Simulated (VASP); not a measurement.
# BaMg3F8 (Cmmm) in VASP: settings compared, part 2 of 2

VASP 6.6.1. The steps go on from the part before.

## (3) Single point, PBE

This run uses another cell than the first one, of 12.77 Å³/atom.

Input file INCAR:

```
SYSTEM = BaMg3F8
  PREC = Accurate
  ENCUT = 600
  EDIFF = 1E-6
  ISMEAR = -1
  SIGMA = 0.02
  LREAL = .False.
  LASPH = .True.
  NELM = 120
  ALGO = Normal
  ISIF = 2
  LWAVE = .False.
  LCHARG = .False.
  GGA = PE
  NBANDS = 48
  GGA_COMPAT = .False.
```

Input file KPOINTS:

```
Automatic mesh
0
Gamma
  4 4 6
  0 0 0
```

Input file POSCAR:

```
BaMg3F8
1.0
    3.9563972876     -5.6196897141      0.0000000000
    3.9563972876      5.6196897141      0.0000000000
    0.0000000000      0.0000000000      3.4461620526
Ba F Mg
1 8 3
Direct
    0.0000000000      0.0000000000      0.0000000000
    0.3944287469      0.6055712531      0.5000000000
    0.1713586571      0.8286413429      0.5000000000
    0.8739391536      0.5999814422      0.0000000000
    0.5999814422      0.8739391536      0.0000000000
    0.4000185578      0.1260608464      0.0000000000
    0.1260608464      0.4000185578      0.0000000000
    0.8286413429      0.1713586571      0.5000000000
    0.6055712531      0.3944287469      0.5000000000
    0.5000000000      0.0000000000      0.5000000000
    0.0000000000      0.5000000000      0.5000000000
    0.5000000000      0.5000000000      0.0000000000
```

Potentials or basis: VASP PAW PBE potentials, release 64 (Ba_sv, F, Mg).

Started as:

```
$ cat potpaw_PBE.64/Ba_sv/POTCAR potpaw_PBE.64/F/POTCAR potpaw_PBE.64/Mg/POTCAR > POTCAR
$ mpirun -np 1 vasp_std > vasp.out
```

OUTCAR:

```text
SYSTEM = BaMg3F8
   PREC = Accurate
   ENCUT = 600
   EDIFF = 1E-6
   ISMEAR = -1
   LREAL = .False.
   LASPH = .True.
   NELM = 120
   ISIF = 2
   GGA = PE

 ion  position               nearest neighbor table
   1  0.000  0.000  0.000-   3 2.58   8 2.58   3 2.58   8 2.58   7 2.59   4 2.59   5 2.59   6 2.59
                            10 3.84  11 3.84  10 3.84  11 3.84  11 3.84  11 3.84  10 3.84  10 3.84
   2  0.394  0.606  0.500-  12 2.09  12 2.09  10 2.56  11 2.56
   3  0.171  0.829  0.500-  10 2.17  11 2.17   1 2.58   1 2.58
   4  0.874  0.600  0.000-  11 2.14  11 2.14  12 2.43   1 2.59
   5  0.600  0.874  0.000-  10 2.14  10 2.14  12 2.43   1 2.59
   6  0.400  0.126  0.000-  10 2.14  10 2.14  12 2.43   1 2.59
   7  0.126  0.400  0.000-  11 2.14  11 2.14  12 2.43   1 2.59
   8  0.829  0.171  0.500-  10 2.17  11 2.17   1 2.58   1 2.58
   9  0.606  0.394  0.500-  12 2.09  12 2.09  10 2.56  11 2.56
  10  0.500  0.000  0.500-   5 2.14   6 2.14   5 2.14   6 2.14   3 2.17   8 2.17   2 2.56   9 2.56
                             1 3.84   1 3.84   1 3.84   1 3.84
  11  0.000  0.500  0.500-   4 2.14   7 2.14   4 2.14   7 2.14   3 2.17   8 2.17   2 2.56   9 2.56
                             1 3.84   1 3.84   1 3.84   1 3.84
  12  0.500  0.500  0.000-   2 2.09   9 2.09   2 2.09   9 2.09   7 2.43   4 2.43   5 2.43   6 2.43
                             1 3.96   1 3.96

  LATTYP: Found a base centered orthorhombic cell.
 ALAT       =     7.9127945752
 B/A-ratio  =     1.4204058151
 C/A-ratio  =     0.4355176948

  Lattice vectors:

 A1 = (   3.9563972876,  -5.6196897141,   0.0000000000)
 A2 = (   3.9563972876,   5.6196897141,   0.0000000000)
 A3 = (   0.0000000000,   0.0000000000,   3.4461620526)

Analysis of symmetry for initial positions (statically):
=====================================================================
 Subroutine PRICEL returns:
 Original cell was already a primitive cell.

 Routine SETGRP: Setting up the symmetry group for a
 base centered orthorhombic supercell.

 Subroutine GETGRP returns: Found  8 space group operations
 (whereof  8 operations were pure point group operations)
 out of a pool of  8 trial point group operations.
[... 162 lines left out ...]
   AEXX    =    0.0000 exact exchange contribution
   IVDW    =     0    specifies the selected vdW correction
   LEPSILON=     F    determine dielectric tensor
   LRPA    =     F    only Hartree local field effects (RPA)
 non-spin polarized calculation
  energy-cutoff  :      600.00
  volume of cell :      153.24
 maximum number of plane-waves:      5138
 NGX is ok and might be reduce to    56

 number of electron      71.9999982 magnetization

 Free energy of the ion-electron system (eV)
  ---------------------------------------------------
  ext. energy  EPLUGINS =         0.00000000
  ---------------------------------------------------
  free energy    TOTEN  =       -61.30726360 eV

  energy without entropy =      -61.30726360  energy(sigma->0) =      -61.30726360

 E-fermi :   0.4083     XC(G=0):  -9.5722

 val. band max:       -0.1216671827   @ k =   0.5000   0.5000   0.0000
 cond. band min:       4.6006223650   @ k =   0.0000   0.0000   0.0000
 fundamental gap:      4.7222895478
 Fermi energy:         0.4082547115

 k-point     1 :       0.0000    0.0000    0.0000
  band No.  band energies     occupation
      1     -24.7418      2.00000
      2     -21.2378      2.00000
      3     -21.1660      2.00000
      4     -20.9831      2.00000
      5     -20.8109      2.00000
      6     -20.7882      2.00000
[... 1213 lines left out ...]
     47      11.8713      0.00000
     48      12.5759      0.00000

 [... further k-points ...]
[... 5 lines left out ...]
  --------------------------------------------------------------------------------------
  -------------------------------------------------------------------------------------
  Total       -0.0028690      0.2101796     -0.0821786     -0.0000000      0.0000000      0.0000000
  in kB       -0.0299955      2.1974718     -0.8591947     -0.0000000      0.0000000      0.0000000
  external PRESSURE =       0.4360939 kB  Pullay stress =       0.0000000 kB

 VOLUME and BASIS-vectors are now :
 -----------------------------------------------------------------------------
  energy-cutoff  :      600.00
  volume of cell :      153.24
      direct lattice vectors                 reciprocal lattice vectors
     3.956397288 -5.619689714  0.000000000     0.126377602 -0.088972884  0.000000000
     3.956397288  5.619689714  0.000000000     0.126377602  0.088972884  0.000000000
     0.000000000  0.000000000  3.446162053     0.000000000  0.000000000  0.290177880

 POSITION                                       TOTAL-FORCE (eV/Angst)
 -----------------------------------------------------------------------------------
      0.00000      0.00000      0.00000         0.000000     -0.000000     -0.000000
      3.95640      1.18656      1.72308         0.000000     -0.015887     -0.000000
      3.95640      3.69372      1.72308         0.000000     -0.136090      0.000000
      5.83142     -1.53956      0.00000        -0.081776     -0.066558      0.000000
      5.83142      1.53956      0.00000        -0.081776      0.066558      0.000000
      2.08138     -1.53956      0.00000         0.081776     -0.066558     -0.000000
      2.08138      1.53956      0.00000         0.081776      0.066558     -0.000000
      3.95640     -3.69372      1.72308         0.000000      0.136090     -0.000000
      3.95640     -1.18656      1.72308         0.000000      0.015887     -0.000000
      1.97820     -2.80984      1.72308         0.000000     -0.000000     -0.000000
      1.97820      2.80984      1.72308        -0.000000     -0.000000     -0.000000
      3.95640      0.00000      0.00000         0.000000     -0.000000     -0.000000
 -----------------------------------------------------------------------------------
    total drift:                               -0.000000     -0.000000      0.000000

  FREE ENERGIE OF THE ION-ELECTRON SYSTEM (eV)
  ---------------------------------------------------
  free  energy   TOTEN  =       -61.3072636041 eV

  energy  without entropy=      -61.3072636041  energy(sigma->0) =      -61.30726360
```

Wall time 8.3 min (1 thread of Intel Xeon 8259CL, shared host); peak memory 0.42 GiB.

Results:

```
Free energy            : -61.3073 eV
Pressure               : 0.0 GPa
Largest force          : 0.136 eV/Å
Band gap on the k mesh : 4.72 eV (least direct gap 4.73 eV)
```

Forces on the atoms (eV/Å):
```
Ba   0.000  0.000  0.000
F    0.000 -0.016  0.000
F    0.000 -0.136  0.000
F   -0.082 -0.067  0.000
F   -0.082  0.067  0.000
F    0.082 -0.067  0.000
F    0.082  0.067  0.000
F    0.000  0.136  0.000
F    0.000  0.016  0.000
Mg   0.000  0.000  0.000
Mg   0.000  0.000  0.000
Mg   0.000  0.000  0.000
```

Caveat: spin-orbit coupling is left out, which moves the levels of the heavy elements. A k mesh can miss the band edges.
